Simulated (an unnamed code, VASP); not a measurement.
# Sr: VASP beside the unnamed code

```
Sr
1.0
     0.00000    4.60460    4.60460
     4.60460    0.00000    4.60460
     4.60460    4.60460    0.00000
Sr
2
Direct
  0.12500 0.12500 0.12500
  0.87500 0.87500 0.87500
```

Alike in both runs: task single point; functional LDA; k mesh 7 × 7 × 7; occupations fermi-dirac, width 0.1 eV; no spin polarisation.

|  | VASP | unnamed code |
| --- | --- | --- |
| version | VASP 6.6.1 | unnamed code |
| potentials or method | VASP PAW LDA potentials, release 64 (Sr_sv) | plane waves (420 eV) with PAW, scalar-relativistic |
| plane-wave cutoff (eV) | 520 | 420 |
| valence electrons in the cell | 20 | 20 |

```csv
,VASP,unnamed code,unnamed code less VASP
pressure (GPa),0.0,0.0,+0.01
```

The unnamed code warns that its potentials were made for another functional, while VASP's fit it. LDA's correlation is that of Perdew and Zunger in VASP and of Perdew and Wang (1992) in the unnamed code.

Time and hardware:

|  | VASP | unnamed code |
| --- | --- | --- |
| wall time | not given | 3.3 s |
| run on | 1 core | 2 threads |
| processor | AMD EPYC 9R14 (Zen 4) | Intel Xeon Platinum 8259CL (Skylake/Cascade Lake) |
| launch command | `mpirun -np 1 vasp_std > vasp.out` | `dft run input.yaml --threads 2 --pin off --max-ram 5120MiB --backend cpu --events-out ev --progress --plain --runs-dir out` |

Each run was timed once on a host shared with other jobs, which can slow it. A time includes anything else that the run computed. The unnamed code was a development build. These times show the scale of the cost.
